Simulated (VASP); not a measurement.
# H (Cmcm) in VASP: further runs

The runs below take H through single point, with PBE, r2SCAN.

Program: VASP 6.6.1. These are calculated values, not measurements. Logs are shortened: lines on timing, memory, paths and dates and some standing lists are left out, and cuts for length are marked.

## (1) The cell of the first run

Symmetry: Cmcm, No. 63, orthorhombic system. The conventional cell has a = 3.848 Å, b = 6.411 Å, c = 5.207 Å, α = 90.00°, β = 90.00°, γ = 90.00°. Within 1.0 Å of H (site symmetry m) lie 1 H at 0.75 Å.

## (2) Single point, PBE

Contents of INCAR:

```
SYSTEM = H
PREC = Accurate
ENCUT = 520
EDIFF = 1E-7
ISMEAR = 0
SIGMA = 0.1
LREAL = .False.
LASPH = .True.
NELM = 100
ALGO = Normal
ISIF = 2
LWAVE = .False.
LCHARG = .False.
GGA = PE
NBANDS = 10
```

Contents of KPOINTS:

```
regular mesh
0
Gamma
  6 6 4
  0 0 0
```

Contents of POSCAR:

```
H
1.0
    1.9238981972     -3.2052687026      0.0000000000
    1.9238981972      3.2052687026      0.0000000000
    0.0000000000      0.0000000000      5.2069780844
H
4
Direct
    0.6721389657      0.3278610343      0.1779612665
    0.3278610343      0.6721389657      0.6779612665
    0.3278610343      0.6721389657      0.8220387335
    0.6721389657      0.3278610343      0.3220387335
```

Potentials or basis: VASP PAW PBE potentials, release 64 (H).

Run with:

```
$ cat potpaw_PBE.64/H/POTCAR > POTCAR
$ mpirun -np 1 vasp_std > vasp.out
```

OUTCAR:

```text
SYSTEM = H
   PREC = Accurate
   ENCUT = 520
   EDIFF = 1E-7
   ISMEAR = 0
   LREAL = .False.
   LASPH = .True.
   NELM = 100
   ISIF = 2
   GGA = PE

 ion  position               nearest neighbor table
   1  0.672  0.328  0.178-   4 0.75
   2  0.328  0.672  0.678-   3 0.75
   3  0.328  0.672  0.822-   2 0.75
   4  0.672  0.328  0.322-   1 0.75

  LATTYP: Found a base centered orthorhombic cell.
 ALAT       =     3.8477963944
 B/A-ratio  =     1.6660282271
 C/A-ratio  =     1.3532363854

  Lattice vectors:

 A1 = (   1.9238981972,  -3.2052687026,   0.0000000000)
 A2 = (   1.9238981972,   3.2052687026,   0.0000000000)
 A3 = (   0.0000000000,   0.0000000000,   5.2069780844)

Analysis of symmetry for initial positions (statically):
=====================================================================
 Subroutine PRICEL returns:
 Original cell was already a primitive cell.

 Routine SETGRP: Setting up the symmetry group for a
 base centered orthorhombic supercell.

 Subroutine GETGRP returns: Found  8 space group operations
 (whereof  4 operations were pure point group operations)
 out of a pool of  8 trial point group operations.

The static configuration has the point symmetry C_2h.
 The point group associated with its full space group is D_2h.

Analysis of symmetry for dynamics (positions and initial velocities):
=====================================================================
 Subroutine PRICEL returns:
 Original cell was already a primitive cell.

 Routine SETGRP: Setting up the symmetry group for a
 base centered orthorhombic supercell.

 Subroutine GETGRP returns: Found  8 space group operations
 (whereof  4 operations were pure point group operations)
 out of a pool of  8 trial point group operations.

The dynamic configuration has the point symmetry C_2h.
 The point group associated with its full space group is D_2h.

 Subroutine INISYM returns: Found  8 space group operations
 (whereof  4 operations are pure point group operations),
 and found     1 'primitive' translations

----------------------------------------------------------------------------------------

                                     Primitive cell

  volume of cell :      64.2188

  direct lattice vectors                    reciprocal lattice vectors
     1.923898197 -3.205268703  0.000000000     0.259889011 -0.155993162  0.000000000
     1.923898197  3.205268703  0.000000000     0.259889011  0.155993162  0.000000000
     0.000000000  0.000000000  5.206978084     0.000000000  0.000000000  0.192049973

  length of vectors
     3.738332747  3.738332747  5.206978084     0.303110813  0.303110813  0.192049973

  position of ions in fractional coordinates (direct lattice)
     0.672138966  0.327861034  0.177961266
     0.327861034  0.672138966  0.677961266
     0.327861034  0.672138966  0.822038734
     0.672138966  0.327861034  0.322038734

  ion indices of the primitive-cell ions
   primitive index   ion index
                 1           1
                 2           2
                 3           3
                 4           4

----------------------------------------------------------------------------------------

 KPOINTS: regular mesh

Automatic generation of k-mesh.
 Grid dimensions read from file:
 generate k-points for:    6    6    4

 Generating k-lattice:

  Cartesian coordinates                     Fractional coordinates (reciprocal lattice)
     0.043314835 -0.025998860  0.000000000     0.166666667 -0.000000000  0.000000000
     0.043314835  0.025998860  0.000000000    -0.000000000  0.166666667  0.000000000
     0.000000000  0.000000000  0.048012493     0.000000000  0.000000000  0.250000000

  Length of vectors
     0.050518469  0.050518469  0.048012493

  Shift w.r.t. Gamma in fractional coordinates (k-lattice)
     0.000000000  0.000000000  0.000000000

 Subroutine IBZKPT returns following result:
 ===========================================

 Found     39 irreducible k-points:

 Following reciprocal coordinates:
            Coordinates               Weight
  0.000000  0.000000  0.000000      1.000000
  0.166667  0.000000  0.000000      4.000000
  0.333333 -0.000000  0.000000      4.000000
  0.500000  0.000000  0.000000      2.000000
  0.166667  0.166667  0.000000      2.000000
  0.333333  0.166667  0.000000      4.000000
[... 16 lines left out ...]
  0.333333  0.333333  0.250000      4.000000
  0.500000  0.333333  0.250000      8.000000
 [... further k-points ...]
   k-points           NKPTS =     39   k-points in BZ     NKDIM =     39   number of bands    NBANDS=     10
   number of dos      NEDOS =    301   number of ions     NIONS =      4
   total plane-waves  NPLWV =  31360
   dimension x,y,z NGX =    28 NGY =   28 NGZ =   40
   dimension x,y,z NGXF=    56 NGYF=   56 NGZF=   80
   ions per type =               4
   NGX,Y,Z   is equivalent  to a cutoff of  12.45, 12.45, 12.77 a.u.
   NGXF,Y,Z  is equivalent  to a cutoff of  24.90, 24.90, 25.54 a.u.
 SYSTEM =  H
   PREC   = accura    normal or accurate (medium, high low for compatibility)
   ISTART =      0    job   : 0-new  1-cont  2-samecut
   ICHARG =      2    charge: 1-file 2-atom 10-const
   ISPIN  =      1    spin polarized calculation?
   LNONCOLLINEAR =      F non collinear calculations
   LSORBIT =      F    spin-orbit coupling
   LASPH  =      T    aspherical Exc in radial PAW
   ENCUT  =  520.0 eV  38.22 Ry    6.18 a.u.   6.95  6.95  9.68*2*pi/ulx,y,z
   NELM   =    100;   NELMIN=  2; NELMDL= -5     # of ELM steps
   EDIFF  = 0.1E-06   stopping-criterion for ELM
   LREAL  =      F    real-space projection
   EDIFFG = 0.1E-05   stopping-criterion for IOM
   NSW    =      0    number of steps for IOM
   IBRION =     -1    ionic relax: 0-MD 1-quasi-New 2-CG
   NFREE  =      0    steps in history (QN), initial steepest desc. (CG)
   ISIF   =      2    stress and relaxation
   ISYM   =      2    0-nonsym 1-usesym 2-fastsym
   POTIM  = 0.5000    time-step for ionic-motion
   TEBEG  =    0.0;   TEEND  =   0.0 temperature during run
   PSTRESS=    0.0 pullay stress
   NELECT =       4.0000    total number of electrons
   NUPDOWN=      -1.0000    fix difference up-down
   EMIN   =  10.00;   EMAX   =-10.00  energy-range for DOS
   EFERMI =   0.00;   METHOD = LEGACY
   ISMEAR =     0;   SIGMA  =   0.10  broadening in eV -4-tet -1-fermi 0-gaus
   EFERMI_NEDOS =   21; number of points for ismear=-14 and -15
   IALGO  =     38    algorithm
   IMIX   =      4    mixing-type and parameters
     AMIX     =   0.40;   BMIX     =  1.00
     AMIX_MAG =   1.60;   BMIX_MAG =  1.00
  volume/ion in A,a.u.               =      16.05       108.34
  Fermi-wavevector in a.u.,A,eV,Ry     =   0.648944  1.226327  5.729803  0.421129
  Thomas-Fermi vector in A             =   1.717741
   LORBIT       =      0    0 simple, 1 ext, 2 COOP (PROOUT), +10 PAW based schemes
   GGA     = PE    functional components
   LHFCALC =     F    Hartree Fock is set to
   AEXX    =    0.0000 exact exchange contribution
   IVDW    =     0    specifies the selected vdW correction
   LEPSILON=     F    determine dielectric tensor
   LRPA    =     F    only Hartree local field effects (RPA)
 non-spin polarized calculation
 Gauss-broadening in eV      SIGMA  =   0.10
  energy-cutoff  :      520.00
  volume of cell :       64.22
 maximum number of plane-waves:      1743
   NGX = 13   NGY = 13   NGZ = 19

 number of electron       4.0000001 magnetization

 Free energy of the ion-electron system (eV)
  ---------------------------------------------------
  ext. energy  EPLUGINS =         0.00000000
  ---------------------------------------------------
  free energy    TOTEN  =       -13.57734032 eV

  energy without entropy =      -13.57734032  energy(sigma->0) =      -13.57734032

 E-fermi :  -8.4517     XC(G=0):  -4.5925

 val. band max:       -8.9368693292   @ k =  -0.1667   0.1667   0.0000
 cond. band min:       0.2065945266   @ k =   0.0000   0.0000   0.0000
 fundamental gap:      9.1434638558
 Fermi energy:        -8.4517346272

 k-point     1 :       0.0000    0.0000    0.0000
  band No.  band energies     occupation
      1     -10.2827      2.00000
      2      -8.9451      2.00000
      3       0.2066      0.00000
      4       3.1277      0.00000
      5       6.1574      0.00000
      6       7.5916      0.00000
      7       8.4798      0.00000
      8       8.9449      0.00000
      9       9.9752      0.00000
     10      10.2174      0.00000

 k-point     2 :       0.1667    0.0000    0.0000
  band No.  band energies     occupation
      1     -10.1377      2.00000
      2      -8.9466      2.00000
      3       0.5380      0.00000
      4       2.7173      0.00000
      5       4.9790      0.00000
      6       6.9487      0.00000
      7       7.6651      0.00000
      8       8.3592      0.00000
      9      11.0178      0.00000
     10      11.4256      0.00000

 k-point     3 :       0.3333   -0.0000    0.0000
  band No.  band energies     occupation
      1      -9.7814      2.00000
      2      -9.0038      2.00000
      3       1.4887      0.00000
      4       1.8606      0.00000
      5       3.7439      0.00000
      6       5.3219      0.00000
      7       6.6461      0.00000
      8       7.7937      0.00000
      9       9.5140      0.00000
     10      10.7268      0.00000

 k-point     4 :       0.5000    0.0000    0.0000
  band No.  band energies     occupation
      1      -9.5112      2.00000
      2      -9.1179      2.00000
      3       1.4116      0.00000
      4       2.5064      0.00000
      5       3.3663      0.00000
      6       3.9541      0.00000
      7       6.3059      0.00000
      8       7.5027      0.00000
      9       8.8343      0.00000
     10      10.2186      0.00000

 k-point     5 :       0.1667    0.1667    0.0000
  band No.  band energies     occupation
      1      -9.8898      2.00000
      2      -8.9805      2.00000
      3       1.1677      0.00000
      4       2.1984      0.00000
      5       4.0681      0.00000
      6       5.7235      0.00000
      7       5.9044      0.00000
      8       8.5348      0.00000
      9      10.3399      0.00000
     10      11.2690      0.00000

 k-point     6 :       0.3333    0.1667    0.0000
  band No.  band energies     occupation
      1      -9.5319      2.00000
      2      -9.0965      2.00000
      3       1.6734      0.00000
      4       2.3224      0.00000
      5       3.5422      0.00000
      6       4.4177      0.00000
      7       4.5901      0.00000
      8       7.6710      0.00000
      9       8.9537      0.00000
     10      10.3982      0.00000
[... 183 lines left out ...]
 k-point    21 :      -0.3333    0.1667    0.2500
  band No.  band energies     occupation
      1      -9.7488      2.00000
      2      -9.1037      2.00000
      3       1.0778      0.00000
      4       1.8257      0.00000
      5       5.0252      0.00000
      6       5.2599      0.00000
      7       7.1808      0.00000
      8       7.8459      0.00000
      9      10.2631      0.00000
     10      10.4127      0.00000

 k-point    22 :      -0.1667    0.1667    0.2500
  band No.  band energies     occupation
      1      -9.9772      2.00000
      2      -9.1376      2.00000
      3       0.7577      0.00000
      4       2.2391      0.00000
      5       5.8158      0.00000
      6       7.1163      0.00000
      7       7.5802      0.00000
      8       9.0483      0.00000
      9      10.0100      0.00000
     10      10.2640      0.00000

 k-point    23 :       0.3333    0.3333    0.2500
  band No.  band energies     occupation
      1      -9.2530      2.00000
      2      -9.2432      2.00000
      3       1.9947      0.00000
      4       2.0612      0.00000
      5       2.1141      0.00000
      6       4.8224      0.00000
      7       5.7633      0.00000
      8       5.9337      0.00000
      9      10.4355      0.00000
     10      11.7472      0.00000

 k-point    24 :       0.5000    0.3333    0.2500
  band No.  band energies     occupation
      1      -9.4422      2.00000
      2      -9.1167      2.00000
      3       1.3454      0.00000
      4       1.9003      0.00000
      5       3.3482      0.00000
      6       5.3151      0.00000
      7       5.6984      0.00000
      8       6.7576      0.00000
      9      10.1196      0.00000
     10      10.2653      0.00000

 [... further k-points ...]
[... 5 lines left out ...]
  --------------------------------------------------------------------------------------
  -------------------------------------------------------------------------------------
  Total       -0.0423389     -0.0425761     -0.0559896      0.0000000      0.0000000      0.0000000
  in kB       -1.0563004     -1.0622202     -1.3968677      0.0000000      0.0000000      0.0000000
  external PRESSURE =      -1.1717961 kB  Pullay stress =       0.0000000 kB

 VOLUME and BASIS-vectors are now :
 -----------------------------------------------------------------------------
  energy-cutoff  :      520.00
  volume of cell :       64.22
      direct lattice vectors                 reciprocal lattice vectors
     1.923898197 -3.205268703  0.000000000     0.259889011 -0.155993162  0.000000000
     1.923898197  3.205268703  0.000000000     0.259889011  0.155993162  0.000000000
     0.000000000  0.000000000  5.206978084     0.000000000  0.000000000  0.192049973

 POSITION                                       TOTAL-FORCE (eV/Angst)
 -----------------------------------------------------------------------------------
      1.92390     -1.10350      0.92664         0.000000      0.000260     -0.004881
      1.92390      1.10350      3.53013         0.000000     -0.000260     -0.004881
      1.92390      1.10350      4.28034         0.000000     -0.000260      0.004881
      1.92390     -1.10350      1.67685         0.000000      0.000260      0.004881
 -----------------------------------------------------------------------------------
    total drift:                                0.000000      0.000000     -0.000000

  FREE ENERGIE OF THE ION-ELECTRON SYSTEM (eV)
  ---------------------------------------------------
  free  energy   TOTEN  =       -13.5773403245 eV

  energy  without entropy=      -13.5773403245  energy(sigma->0) =      -13.57734032
```

It took 7.8 s on 1 thread of Intel Xeon 6975P-C (Granite Rapids), shared host; peak memory 0.17 GiB.

Results:

* Free energy: -13.5773 eV
* Pressure: -0.1 GPa
* Largest force: 0.005 eV/Å
* Band gap on the k mesh: 9.14 eV (least direct gap 9.15 eV)

Forces in eV/Å, atoms in the order of the input:
```
H    0.000  0.000 -0.005
H    0.000  0.000 -0.005
H    0.000  0.000  0.005
H    0.000  0.000  0.005
```

Levels at points of the mesh, in eV from the valence-band top:
```
           k point  band 1  band 2  band 3  band 4  band 5
(0.00, 0.00, 0.00)   -1.35   -0.01    9.14   12.06   15.09
(0.50, 0.00, 0.00)   -0.57   -0.18   10.35   11.44   12.30
(0.50, 0.50, 0.00)   -0.56   -0.12   10.32   11.50   12.63
(0.00, 0.00, 0.50)   -0.74   -0.74   10.39   10.39   16.91
(0.50, 0.00, 0.50)   -0.36   -0.36    9.87    9.87   14.01
(0.50, 0.50, 0.50)   -0.33   -0.33   10.08   10.08   13.71
```

Caveat: this functional lacks dispersion, which holds the molecules together, so the pressure and a relaxed volume are unreliable. A k mesh can miss the band edges.

## (3) Single point, PBE

This run uses another cell than the first one, of 16.34 Å³/atom.

Contents of INCAR:

```
PREC = Accurate ; ENCUT = 520
EDIFF = 1E-7 ; ISMEAR = 0
SIGMA = 0.02 ; LREAL = False
LASPH = True ; NELM = 80
ALGO = Normal ; ISIF = 2
LWAVE = False ; LCHARG = False
GGA = PE ; NBANDS = 10
```

Contents of KPOINTS:

```
regular mesh
0
Gamma
  8 8 6
```

Contents of POSCAR:

```
H
1.0
    1.9392588434     -3.2306697004      0.0000000000
    1.9392588434      3.2306697004      0.0000000000
    0.0000000000      0.0000000000      5.2160934512
H
4
Direct
    0.6698017442      0.3301982558      0.1780147791
    0.3301982558      0.6698017442      0.6780147791
    0.3301982558      0.6698017442      0.8219852209
    0.6698017442      0.3301982558      0.3219852209
```

Potentials or basis: VASP PAW PBE potentials, release 64 (H).

Run with:

```
$ cat potpaw_PBE.64/H/POTCAR > POTCAR
$ mpirun -np 1 vasp_std > vasp.out
```

Wall time 15 s (1 thread of Intel Xeon 6975P-C (Granite Rapids), shared host); peak memory 0.19 GiB.

The run converged. Its results:

| Item | Value |
| --- | --- |
| Free energy | -13.5775 eV |
| Pressure | -0.2 GPa |
| Largest force | 0.020 eV/Å |
| Band gap on the k mesh | 9.17 eV |

Forces in eV/Å, atoms in the order of the input:
```
H    0.000  0.000  0.020
H    0.000  0.000  0.020
H    0.000  0.000 -0.020
H    0.000  0.000 -0.020
```

Stress tensor (GPa, compression positive):
```
-0.11  0.00  0.00
 0.00 -0.11  0.00
 0.00  0.00 -0.24
```

Levels at points of the mesh, in eV from the valence-band top:
```csv
k point,band 1,band 2,band 3,band 4,band 5,band 6,band 7
"(0.00, 0.00, 0.00)",-1.31,0.00,9.17,11.98,15.02,16.44,17.30
"(0.50, 0.00, 0.00)",-0.57,-0.17,10.31,11.41,12.31,12.89,15.13
"(0.50, 0.50, 0.00)",-0.54,-0.14,10.34,11.52,12.53,13.07,14.61
"(0.00, 0.00, 0.50)",-0.72,-0.72,10.36,10.36,16.84,16.84,18.35
"(0.50, 0.00, 0.50)",-0.36,-0.36,9.87,9.87,13.91,13.91,16.46
"(0.50, 0.50, 0.50)",-0.32,-0.32,10.04,10.04,13.71,13.71,15.95
```

Caveat: this functional lacks dispersion, which holds the molecules together, so the pressure and a relaxed volume are unreliable.

## (4) Single point, r2SCAN

This run uses another cell than the first one, of 16.34 Å³/atom.

POSCAR is that of step 3.

Contents of INCAR.step1:

```
SYSTEM = H
  PREC = Accurate
  ENCUT = 520
  ISMEAR = 0
  SIGMA = 0.02
  LREAL = .False.
  LASPH = .True.
  NELM = 80
  NBANDS = 10
  GGA = PE
  ALGO = Normal
  EDIFF = 1E-4
  LWAVE = .True.
  LCHARG = .False.
```

Contents of INCAR.step2:

```
SYSTEM = H
  PREC = Accurate
  ENCUT = 520
  EDIFF = 1E-6
  ISMEAR = 0
  SIGMA = 0.02
  LREAL = .False.
  LASPH = .True.
  NELM = 80
  ALGO = Normal
  ISIF = 2
  LWAVE = .False.
  LCHARG = .False.
  METAGGA = R2SCAN
  LMIXTAU = .True.
  NBANDS = 10
  ISTART = 1
```

Contents of KPOINTS:

```
Automatic mesh
0
Gamma
  8 8 6
  0 0 0
```

Run with:

```
$ cat potpaw_PBE.64/H/POTCAR > POTCAR
$ cp INCAR.step1 INCAR
$ mpirun -np 1 vasp_std > vasp.out
$ cp INCAR.step2 INCAR
$ mpirun -np 1 vasp_std > vasp.out
```

It took 66 s on 1 thread of Intel Xeon 6975P-C (Granite Rapids), shared host; peak memory 0.19 GiB.

The run converged. Its results:

```yaml
Free_energy: -13.8035 eV
Pressure: -0.5 GPa
Largest_force: 0.322 eV/Å
Band_gap_on_the_k_mesh: 10.04 eV
```

Forces in eV/Å, atoms in the order of the input:
```
H    0.000  0.000  0.322
H    0.000  0.000  0.322
H    0.000  0.000 -0.322
H    0.000  0.000 -0.322
```

Stress tensor (GPa, compression positive):
```
-0.13  0.00  0.00
 0.00 -0.13  0.00
 0.00  0.00 -1.27
```

Levels at points of the mesh, in eV from the valence-band top:
```
           k point  band 1  band 2  band 3  band 4  band 5  band 6
(0.00, 0.00, 0.00)   -1.30    0.00   10.04   13.19   16.33   17.24
(0.50, 0.00, 0.00)   -0.57   -0.17   11.33   12.31   13.41   13.84
(0.50, 0.50, 0.00)   -0.53   -0.14   11.36   12.42   13.65   14.02
(0.00, 0.00, 0.50)   -0.71   -0.71   11.33   11.33   18.04   18.04
(0.50, 0.00, 0.50)   -0.36   -0.36   10.81   10.81   15.03   15.03
(0.50, 0.50, 0.50)   -0.32   -0.32   10.99   10.99   14.81   14.81
```

Caveat: the PAW data sets were made with another functional, which shifts forces and pressure a little.

## (5) Overview

| level | cell | k mesh | smearing | gap on the mesh (eV) | pressure (GPa) | largest force (eV/Å) |
| --- | --- | --- | --- | --- | --- | --- |
| PBE | a = 3.738, b = 3.738, c = 5.207 Å, angles 90.0, 90.0, 118.1°, 4 atoms, atomic positions A | 6 × 6 × 4 | gaussian 0.1 eV | 9.14 | -0.1 | - |
| PBE | a = 3.768, b = 3.768, c = 5.216 Å, angles 90.0, 90.0, 118.1°, 4 atoms, atomic positions B | 8 × 8 × 6 | gaussian 0.02 eV | 9.17 | -0.2 | 0.02 |
| r2SCAN | a = 3.768, b = 3.768, c = 5.216 Å, angles 90.0, 90.0, 118.1°, 4 atoms, atomic positions B | 8 × 8 × 6 | gaussian 0.02 eV | 10.04 | -0.5 | 0.32 |

Alike in all rows: task single point; potentials or basis VASP PAW PBE potentials, release 64 (H); no spin polarisation; cutoff (eV) 520.

Caveats: this functional lacks dispersion, which holds the molecules together, so the pressure and a relaxed volume are unreliable (at least some runs); the PAW data sets were made with another functional, which shifts forces and pressure a little (at least some runs).

Absolute energies hang on the potentials; compare differences alone.
